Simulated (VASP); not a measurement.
The system is GaMo.

```
CELL_PARAMETERS angstrom
-1.84783 1.84783 3.09135
1.84783 -1.84783 3.09135
1.84783 1.84783 -3.09135
ATOMIC_POSITIONS crystal
Ga 0.50000 0.50000 0.00000
Mo 0.00000 0.00000 0.00000
```

The cell was generated, and may not be a known phase.

```yaml
Program: VASP 6.6.1
Task: relaxation of cell and atoms
Functional: PBE
Potentials_or_basis: VASP PAW PBE potentials, release 64 (Ga_d, Mo_sv)
Cutoff: 600 eV
k_mesh: 7 × 7 × 7
Occupations: gaussian, width 0.2 eV
Spin: no spin polarisation
```

At the start: pressure -14.6 GPa; volume 21.11 Å³/atom.

Task: Where does the relaxation end?

Result: Over 10 steps the energy falls by 434.0 meV/atom and the volume is 16.87 Å³/atom (-20.1 %); space group I4/mmm (No. 139, to 0.1 Å) before, Fm-3m (No. 225, to 0.1 Å).

Step by step:
| step | energy change (eV) | largest force (eV/Å) | pressure (GPa) | volume (Å³) |
| --- | --- | --- | --- | --- |
| 1 | 0.0000 | 0.0000 | -14.57 | 42.22 |
| 2 | -0.6648 | 0.0000 | 14.17 | 31.44 |
| 3 | -0.6955 | 0.0000 | 6.38 | 32.94 |
| 4 | -0.3359 | 0.0000 | 20.90 | 30.99 |
| 5 | -0.8312 | 0.0000 | 7.29 | 32.31 |
| 6 | -0.8321 | 0.0000 | 7.51 | 32.26 |
| 7 | -0.8324 | 0.0000 | -6.42 | 35.45 |
| 8 | -0.8670 | 0.0000 | -0.14 | 33.80 |
| 9 | -0.8670 | 0.0000 | 0.00 | 33.77 |
| 10 | -0.8680 | 0.0000 | 0.17 | 33.73 |

Final structure:
```cif
data_structure
_symmetry_space_group_name_H-M 'P 1'
_symmetry_Int_Tables_number 1
_cell_length_a 3.6257
_cell_length_b 3.6257
_cell_length_c 3.6257
_cell_angle_alpha 119.942
_cell_angle_beta 119.942
_cell_angle_gamma 90.100
_cell_volume 33.73
loop_
_atom_site_label
_atom_site_type_symbol
_atom_site_fract_x
_atom_site_fract_y
_atom_site_fract_z
_atom_site_occupancy
Ga1 Ga 0.50000 0.50000 0.00000 1
Mo1 Mo 0.00000 0.00000 0.00000 1
```

Caveat: the volume moved by over 15 % at a fixed basis, so the end points are rough.

The PBE cell relaxation behind this (2 atoms in its input) took 3 min (wall time) on one MPI rank of Intel Xeon 8481C. The command was `mpirun -np 1 vasp_std > vasp.out`. The host was shared, so the time is rough.
